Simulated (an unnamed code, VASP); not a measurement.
## SiC in VASP and in the unnamed code

```
Si C
1.0
     0.00000    2.18000    2.18000
     2.18000    0.00000    2.18000
     2.18000    2.18000    0.00000
Si C
1 1
Direct
  0.00000 0.00000 0.00000
  0.25000 0.25000 0.25000
```

Alike in both runs: task single point; functional LDA; k mesh 8 × 8 × 8; occupations gaussian, width 0.1 eV; no spin polarisation.

|  | VASP | unnamed code |
| --- | --- | --- |
| version | VASP 6.6.1 | unnamed code |
| potentials or method | VASP PAW LDA potentials, release 64 (Si, C), cutoff 600 eV | scalar-relativistic, plane waves, PAW |
| valence electrons in the cell | 8 | 8 |

```csv
,VASP,unnamed code,unnamed code less VASP
gap on the k mesh at the Fermi level (eV),1.31,1.32,+0.012
least direct gap on the mesh (eV),4.50,4.51,+0.016
pressure (GPa),-4.5,-4.7,-0.24
```

LDA's correlation is that of Perdew and Zunger in VASP and of Perdew and Wang (1992) in the unnamed code.

Time and hardware:

|  | VASP | unnamed code |
| --- | --- | --- |
| wall time | not given | 0.41 s |
| run on | 1 core | 2 threads |
| processor | Intel Xeon 6975P-C | AMD EPYC 7R13 (Zen 3) |
| launch command | `mpirun -np 1 vasp_std > vasp.out` | `dft run input.yaml --threads 2 --pin off --max-ram 32768MiB --backend cpu --events-out ev --progress --plain --runs-dir out` |

Each time is that of a single run on a host shared with other jobs, which can slow it. A run may also have computed things that aren't shown. The unnamed code was a development build. These times show the scale of the cost.
